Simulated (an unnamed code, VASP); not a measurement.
## N: VASP beside the unnamed code

```xyz
8
Lattice="-4.6258 0.0000 0.0000 -2.3129 -4.0061 0.0000 -0.3855 0.6677 14.7225" Properties=species:S:1:pos:R:3 pbc="T T T"
N    -2.3129   -1.3354   12.8196
N    -2.3129   -1.3354    5.8084
N    -2.3129   -1.3354   11.7197
N    -2.3129   -1.3354    4.7085
N    -4.6258   -2.6707    2.3028
N    -4.6258   -2.6707    9.3140
N    -4.6258   -2.6707    1.2029
N    -4.6258   -2.6707    8.2141
```

Alike in both runs: task single point; functional PBEsol; k mesh 6 × 6 × 2; occupations gaussian, width 0.05 eV; no spin polarisation.

|  | VASP | unnamed code |
| --- | --- | --- |
| version | VASP 6.6.1 | unnamed code |
| potentials or method | VASP PAW PBE potentials, release 64 (N) | scalar-relativistic, plane waves, PAW |
| plane-wave cutoff (eV) | 520 | 520 |
| valence electrons in the cell | 40 | 40 |

The unnamed code gave:

| Quantity | Value |
| --- | --- |
| gap on the k mesh at the Fermi level (eV) | 7.45 |
| least direct gap on the mesh (eV) | 7.65 |
| pressure (GPa) | 0.0 |
| traceless stress, the component that is largest in VASP (GPa) | -0.01 |
| rms of the force components (eV/Å) | 0.005 |

**Question.** Which values does VASP return?

**Answer.** gap on the k mesh at the Fermi level (eV): 7.41; least direct gap on the mesh (eV): 7.60; pressure (GPa): 1.5; traceless stress, the component that is largest in VASP (GPa): 3.18; rms of the force components (eV/Å): 1.090.

VASP's potentials were made for PBE, not for PBEsol. Atom by atom the forces differ by 1.086 eV/Å (rms over components).

Noted on VASP's run: the standard files for N, O and F lose accuracy on very short bonds.

Time and hardware:

|  | VASP | unnamed code |
| --- | --- | --- |
| wall time | not given | 8.8 s |
| run on | 1 core | 2 threads |
| processor | Intel Xeon Platinum 8259CL (Skylake/Cascade Lake) | Intel Xeon Platinum 8375C (Ice Lake) |
| launch command | `mpirun -np 1 vasp_std > vasp.out` | `dft run input.yaml --threads 2 --pin off --max-ram 4096MiB --backend cpu --events-out ev --progress --plain --runs-dir out` |

Each run was timed once on a shared host, so it is rough. A time includes anything else that the run computed. The unnamed code was a development build.
